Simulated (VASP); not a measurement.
# AlPH2 in VASP: a series of runs

The runs below take AlPH2 through single point, with PBE+D3(BJ).

All numbers are computed with VASP 6.6.1; they aren't measurements. Logs are shortened: lines on timing, memory, paths and dates and some standing lists are left out, and cuts for length are marked.

### Step 1. The cell of the first run

The cell holds a slab with vacuum, 4 atoms: a = 3.723 Å, b = 3.723 Å, c = 32.000 Å, α = 90.00°, β = 90.00°, γ = 120.00°.

### Step 2. Single point, PBE+D3(BJ)

Contents of INCAR:

```
SYSTEM = AlPH2
ALGO     = Normal         ! electronic algorithm
DIPOL    = 0.5 0.5 0.501
EDIFF    = 1E-6           ! SCF threshold, eV
ENCUT    = 400            ! plane-wave cutoff, eV
GGA      = PE             ! functional
GGA_COMPAT= .FALSE.      
IDIPOL   = 3            
ISIF     = 2              ! what is computed and relaxed
ISMEAR   = 0              ! smearing method
IVDW     = 12             ! dispersion correction
LASPH    = .TRUE.         ! aspherical terms in the spheres
LCHARG   = .FALSE.        ! write CHGCAR
LDIPOL   = .TRUE.       
LREAL    = .FALSE.        ! projectors in reciprocal space
LWAVE    = .FALSE.        ! write WAVECAR
NBANDS   = 13             ! bands
NELM     = 120            ! most SCF steps
NELMDL   = -8           
PREC     = Accurate       ! precision mode
SIGMA    = 0.1            ! smearing width, eV
```

Contents of KPOINTS:

```
k-points
0
G
  6 6 1
  0 0 0
```

Contents of POSCAR:

```
AlPH2
1.0
    3.7232400000      0.0000000000      0.0000000000
   -1.8616200000      3.2244204244      0.0000000000
    0.0000000000      0.0000000000     32.0000000000
Al P H
1 1 2
Direct
    0.3333333333      0.6666666667      0.5118750000
    0.6666666667      0.3333333333      0.4881250000
    0.3333333333      0.6666666667      0.5593750000
    0.6666666667      0.3333333333      0.4450000000
```

Potentials or basis: VASP PAW PBE potentials, release 64 (Al, P, H).

Started as:

```console
$ cat potpaw_PBE.64/Al/POTCAR potpaw_PBE.64/P/POTCAR potpaw_PBE.64/H/POTCAR > POTCAR
$ mpirun -np 1 vasp_std > vasp.out
```

OUTCAR:

```text
SYSTEM = AlPH2
   EDIFF = 1E-6
   ENCUT = 400
   GGA = PE
   ISIF = 2
   ISMEAR = 0
   IVDW = 12
   LASPH = .TRUE.
   LREAL = .FALSE.
   NELM = 120
   NELMDL = -8
   PREC = Accurate
 IVDW          = 12

 ion  position               nearest neighbor table
   1  0.333  0.667  0.512-   3 1.52   2 2.28   2 2.28   2 2.28
   2  0.667  0.333  0.488-   4 1.38   1 2.28   1 2.28   1 2.28
   3  0.333  0.667  0.559-   1 1.52
   4  0.667  0.333  0.445-   2 1.38

  LATTYP: Found a hexagonal cell.
 ALAT       =     3.7232400000
 C/A-ratio  =     8.5946648618

  Lattice vectors:

 A1 = (   3.7232400000,   0.0000000000,   0.0000000000)
 A2 = (  -1.8616200000,   3.2244204244,   0.0000000000)
 A3 = (   0.0000000000,   0.0000000000,  32.0000000000)

Analysis of symmetry for initial positions (statically):
=====================================================================
 Subroutine PRICEL returns:
 Original cell was already a primitive cell.

 Routine SETGRP: Setting up the symmetry group for a
 hexagonal supercell.

 Subroutine GETGRP returns: Found  6 space group operations
 (whereof  6 operations were pure point group operations)
 out of a pool of 24 trial point group operations.

The static configuration has the point symmetry C_3v.

Analysis of symmetry for dynamics (positions and initial velocities):
=====================================================================
 Subroutine PRICEL returns:
 Original cell was already a primitive cell.

 Routine SETGRP: Setting up the symmetry group for a
 hexagonal supercell.

 Subroutine GETGRP returns: Found  6 space group operations
 (whereof  6 operations were pure point group operations)
 out of a pool of 24 trial point group operations.

The dynamic configuration has the point symmetry C_3v.

 Subroutine INISYM returns: Found  6 space group operations
 (whereof  6 operations are pure point group operations),
 and found     1 'primitive' translations

----------------------------------------------------------------------------------------

                                     Primitive cell

  volume of cell :     384.1693

  direct lattice vectors                    reciprocal lattice vectors
     3.723240000  0.000000000  0.000000000     0.268583277  0.155066627  0.000000000
    -1.861620000  3.224420424  0.000000000     0.000000000  0.310133254  0.000000000
     0.000000000  0.000000000 32.000000000     0.000000000  0.000000000  0.031250000
[... 89 lines left out ...]
     AMIX     =   0.40;   BMIX     =  1.00
     AMIX_MAG =   1.60;   BMIX_MAG =  1.00
  volume/ion in A,a.u.               =      96.04       648.13
  Fermi-wavevector in a.u.,A,eV,Ry     =   0.485177  0.916852  3.202773  0.235397
  Thomas-Fermi vector in A             =   1.485266
   LORBIT       =      0    0 simple, 1 ext, 2 COOP (PROOUT), +10 PAW based schemes
   GGA     = PE    functional components
   LHFCALC =     F    Hartree Fock is set to
   AEXX    =    0.0000 exact exchange contribution
   IVDW    =    12    specifies the selected vdW correction
   LEPSILON=     F    determine dielectric tensor
   LRPA    =     F    only Hartree local field effects (RPA)
 non-spin polarized calculation
 Gauss-broadening in eV      SIGMA  =   0.10
  energy-cutoff  :      400.00
  volume of cell :      384.17
 maximum number of plane-waves:      7032
   NGX = 13   NGY = 13   NGZ =105

 number of electron      10.0000000 magnetization

 dipolmoment           0.000000      0.000000     -0.000000 electrons x Angstroem

 number of electron       9.9999995 magnetization

 dipolmoment           0.000000      0.000000      0.152860 electrons x Angstroem

 Free energy of the ion-electron system (eV)
  ---------------------------------------------------
  ext. energy  EPLUGINS =         0.00000000
  ---------------------------------------------------
  free energy    TOTEN  =       -16.23500291 eV

  energy without entropy =      -16.23500291  energy(sigma->0) =      -16.23500291

 E-fermi :  -4.2633     XC(G=0):  -1.5737

 val. band max:       -4.6908454094   @ k =   0.0000   0.0000   0.0000
 cond. band min:      -1.3805230907   @ k =   0.5000   0.0000   0.0000
 fundamental gap:      3.3103223186
 Fermi energy:        -4.2632564019

 k-point     1 :       0.0000    0.0000    0.0000
  band No.  band energies     occupation
      1     -16.0151      2.00000
      2     -10.2380      2.00000
      3      -6.3915      2.00000
      4      -4.6908      2.00000
      5      -4.6908      2.00000
      6      -1.1920      0.00000
      7      -0.7587      0.00000
      8       0.1388      0.00000
      9       0.7463      0.00000
     10       1.0423      0.00000
     11       1.0423      0.00000
     12       1.4678      0.00000
     13       1.8588      0.00000
[... 82 lines left out ...]
  band No.  band energies     occupation
      1     -14.6003      2.00000
      2      -9.4892      2.00000
      3      -8.6430      2.00000
      4      -7.8835      2.00000
      5      -5.8806      2.00000
      6      -0.0106      0.00000
      7       0.3295      0.00000
      8       1.1545      0.00000
      9       2.7885      0.00000
     10       3.6453      0.00000
     11       4.0389      0.00000
     12       4.2702      0.00000
     13       4.4803      0.00000

------------------------ aborting loop because EDIFF is reached ----------------------------------------

 vacuum level on the upper side and lower side of the slab       (xc-potential included)         1.118        -1.141

 Edisp (eV)   -0.39348

 E8    (eV) :    -0.1585

  FORCE on cell =-STRESS in cart. coord.  units (eV):
  Direction    XX          YY          ZZ          XY          YZ          ZX
  --------------------------------------------------------------------------------------
  -------------------------------------------------------------------------------------
  Total       3.35358     3.35358     3.54616    -0.00000     0.00000     0.00000
  in kB      13.98608    13.98608    14.78925    -0.00000     0.00000     0.00000
  external pressure =       14.25 kB  Pullay stress =        0.00 kB

 VOLUME and BASIS-vectors are now :
 -----------------------------------------------------------------------------
  energy-cutoff  :      400.00
  volume of cell :      384.17
      direct lattice vectors                 reciprocal lattice vectors
     3.723240000  0.000000000  0.000000000     0.268583277  0.155066627  0.000000000
    -1.861620000  3.224420424  0.000000000     0.000000000  0.310133254  0.000000000
     0.000000000  0.000000000 32.000000000     0.000000000  0.000000000  0.031250000

 POSITION                                       TOTAL-FORCE (eV/Angst)
 -----------------------------------------------------------------------------------
     -0.00000      2.14961     16.38000         0.000000      0.000000      0.009887
      1.86162      1.07481     15.62000        -0.000000      0.000000     -0.097919
     -0.00000      2.14961     17.90000         0.000000     -0.000000      1.031289
      1.86162      1.07481     14.24000         0.000000      0.000000     -0.943257
 -----------------------------------------------------------------------------------
    total drift:                               -0.000000     -0.000000     -0.000321

  FREE ENERGIE OF THE ION-ELECTRON SYSTEM (eV)
  ---------------------------------------------------
  free  energy   TOTEN  =       -16.6284786716 eV

  energy  without entropy=      -16.6284786716  energy(sigma->0) =      -16.62847867

 vacuum level on the upper side and lower side of the slab         2.283        -0.021
```

Wall time 70 s (1 thread of Intel Xeon (Emerald Rapids), shared host); peak memory 0.35 GiB.

Results:

- Free energy: -16.6285 eV
- Largest force: 1.031 eV/Å
- Band gap on the k mesh: 3.31 eV (least direct gap 3.50 eV)
- Dispersion energy per atom: -0.098 eV

Forces in eV/Å, atoms in the order of the input:
```
Al   0.000  0.000  0.010
P    0.000  0.000 -0.098
H    0.000  0.000  1.031
H    0.000  0.000 -0.943
```

Levels at points of the mesh, in eV from the valence-band top:
```tsv
k point	band 3	band 4	band 5	band 6	band 7	band 8
(0.00, 0.00, 0.00)	-1.70	0.00	0.00	3.50	3.93	4.83
(0.50, 0.00, 0.00)	-4.13	-1.38	-1.19	3.31	4.26	5.38
```

### Step 3. Single point, PBE+D3(BJ)

This run uses another cell than the first one.

Contents of INCAR:

```
SYSTEM = AlPH2
PREC = Accurate
ENCUT = 400
EDIFF = 1E-6
ISMEAR = 0
SIGMA = 0.1
LREAL = .False.
LASPH = .True.
NELM = 120
ALGO = Normal
ISIF = 2
LWAVE = .False.
LCHARG = .False.
LDIPOL = .True.
IDIPOL = 3
DIPOL = 0.5 0.5 0.501
GGA = PE
IVDW = 12
NBANDS = 13
GGA_COMPAT = .False.
NELMDL = -8
```

Contents of KPOINTS:

```
regular mesh
0
Gamma
  6 6 1
  0 0 0
```

Contents of POSCAR:

```
AlPH2
1.0
    3.9064434936      0.0000000000      0.0000000000
   -1.9532217468      3.3830793039      0.0000000000
    0.0000000000      0.0000000000     32.0000000000
Al P H
1 1 2
Direct
    0.3333333333      0.6666666667      0.5121913024
    0.6666666667      0.3333333333      0.4874453339
    0.3333333333      0.6666666667      0.5617460086
    0.6666666667      0.3333333333      0.4429923551
```

Potentials or basis: VASP PAW PBE potentials, release 64 (Al, P, H).

Started as:

```console
$ cat potpaw_PBE.64/Al/POTCAR potpaw_PBE.64/P/POTCAR potpaw_PBE.64/H/POTCAR > POTCAR
$ mpirun -np 1 vasp_std > vasp.out
```

Run time: 64 s. Hardware: 1 thread of Intel Xeon 8481C, shared host; peak memory 0.41 GiB.

The run converged. Its results:

```yaml
Free_energy: -16.8533 eV
Largest_force: 0.021 eV/Å
Band_gap_on_the_k_mesh: 3.19 eV
Dispersion_energy_per_atom: -0.087 eV
```

Forces on the atoms (eV/Å):
```
Al   0.000  0.000 -0.011
P    0.000  0.000 -0.016
H    0.000  0.000  0.007
H    0.000  0.000  0.021
```

Levels at points of the mesh, in eV from the valence-band top:
```tsv
k point	band 3	band 4	band 5	band 6	band 7	band 8
(0.00, 0.00, 0.00)	-1.55	0.00	0.00	3.19	4.04	5.03
(0.50, 0.00, 0.00)	-3.75	-1.24	-1.02	3.31	4.36	5.29
```

### Step 4. Single point, PBE+D3(BJ)

This run uses another cell than the first one.

Contents of INCAR:

```
PREC = Accurate ; ENCUT = 400
EDIFF = 1E-6 ; ISMEAR = 0
SIGMA = 0.02 ; LREAL = F
LASPH = T ; NELM = 120
ALGO = Normal ; ISIF = 2
LWAVE = F ; LCHARG = T
LDIPOL = T ; IDIPOL = 3
DIPOL = 0.5 0.5 0.501 ; GGA = PE
IVDW = 12 ; LELF = T
LVHAR = T ; LVACPOTAV = T
NBANDS = 13 ; GGA_COMPAT = F
NELMDL = -8
```

Contents of KPOINTS:

```
regular mesh
0
Gamma
  9 9 1
```

POSCAR is that of step 3.

Started as:

```console
$ cat potpaw_PBE.64/Al/POTCAR potpaw_PBE.64/P/POTCAR potpaw_PBE.64/H/POTCAR > POTCAR
$ mpirun -np 1 vasp_std > vasp.out
```

It took 93 s on 1 thread of Intel Xeon 8481C, shared host; peak memory 0.43 GiB.

It converged, with:

```
Free energy                : -16.8570 eV
Largest force              : 0.021 eV/Å
Band gap on the k mesh     : 3.19 eV
Dispersion energy per atom : -0.087 eV
```

Forces in eV/Å, atoms in the order of the input:
```
Al   0.000  0.000 -0.009
P    0.000  0.000 -0.020
H    0.000  0.000  0.007
H    0.000  0.000  0.021
```

Levels at points of the mesh, in eV from the valence-band top:
```csv
k point,band 3,band 4,band 5,band 6,band 7,band 8
"(0.00, 0.00, 0.00)",-1.55,0.00,0.00,3.19,4.05,5.03
```

### Step 5. Summary

```tsv
cell	k mesh	smearing	gap on the mesh (eV)	largest force (eV/Å)
a = 3.723, b = 3.723, c = 32.000 Å, angles 90.0, 90.0, 120.0°, 4 atoms, atomic positions A	6 × 6 × 1	gaussian 0.1 eV	3.31	1.03
a = 3.906, b = 3.906, c = 32.000 Å, angles 90.0, 90.0, 120.0°, 4 atoms, atomic positions B	6 × 6 × 1	gaussian 0.1 eV	3.19	0.02
a = 3.906, b = 3.906, c = 32.000 Å, angles 90.0, 90.0, 120.0°, 4 atoms, atomic positions B	9 × 9 × 1	gaussian 0.02 eV	3.19	0.02
```

Alike in all rows: task single point; level PBE+D3(BJ); potentials or basis VASP PAW PBE potentials, release 64 (Al, P, H); no spin polarisation; cutoff (eV) 400.

Total energies depend on the potentials used, so only differences within one code and one set of settings carry meaning.
